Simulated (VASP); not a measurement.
## CoSi2: single point with PBEsol

CoSi2:

```
Co Si
1.0
     0.00000    2.78907    2.52344
     2.78907    0.00000    2.52344
     2.78907    2.78907    0.00000
Co Si
1 2
Direct
  0.00000 0.00000 0.00000
  0.25000 0.25000 0.25000
  0.75000 0.75000 0.75000
```

This cell differs from its parent crystal: strain +0.050 along x and y, -0.050 along z.

* Program: VASP 6.6.1
* Task: single point
* Functional: PBEsol
* Potentials or basis: VASP PAW PBE potentials, release 64 (Co, Si)
* Cutoff: 520 eV
* k mesh: 16 × 16 × 16
* Occupations: gaussian, width 0.15 eV
* Spin: no spin polarisation
* Dipole correction: no
* Further INCAR settings: ALGO = Normal; EDIFF = 1e-06; NBANDS = 16

```json
{
 "Pressure": "-7.3 GPa",
 "Band gap on the k mesh": "zero (an odd number of electrons rules out a gap without spin polarisation)"
}
```

Stress tensor (GPa, compression positive):
```
-11.26   0.00   0.00
  0.00 -11.26   0.00
  0.00   0.00   0.51
```

Levels at points of the mesh, in eV from the Fermi level:
```csv
k point,band 5,band 6,band 7,band 8,band 9,band 10,band 11,band 12,band 13,band 14
"(0.00, 0.00, 0.00)",-2.03,-1.61,0.68,2.49,3.05,3.05,3.79,3.79,4.12,4.55
"(0.50, 0.00, 0.00)",-2.14,-1.51,-1.50,-0.79,-0.27,2.90,3.01,3.22,4.66,9.56
"(0.50, 0.50, 0.00)",-3.96,-1.81,-1.81,-1.62,-1.32,1.06,2.53,8.80,9.20,9.20
"(0.50, 0.00, 0.50)",-2.76,-2.21,-1.99,-1.69,-1.19,1.73,3.08,8.03,8.24,9.99
```

It took 4.8 min on 1 thread of Intel Xeon 8259CL, with other jobs on the host, peak memory 0.33 GiB.

Caveat: the cell differs from its parent crystal (strain +0.050 along x and y, -0.050 along z); the cell stands under tension; the PAW data sets were made with another functional, which shifts forces and pressure a little; the run has no spin polarisation. Spin polarisation is off, so any magnetic state and its effect on volume and gap are missing.
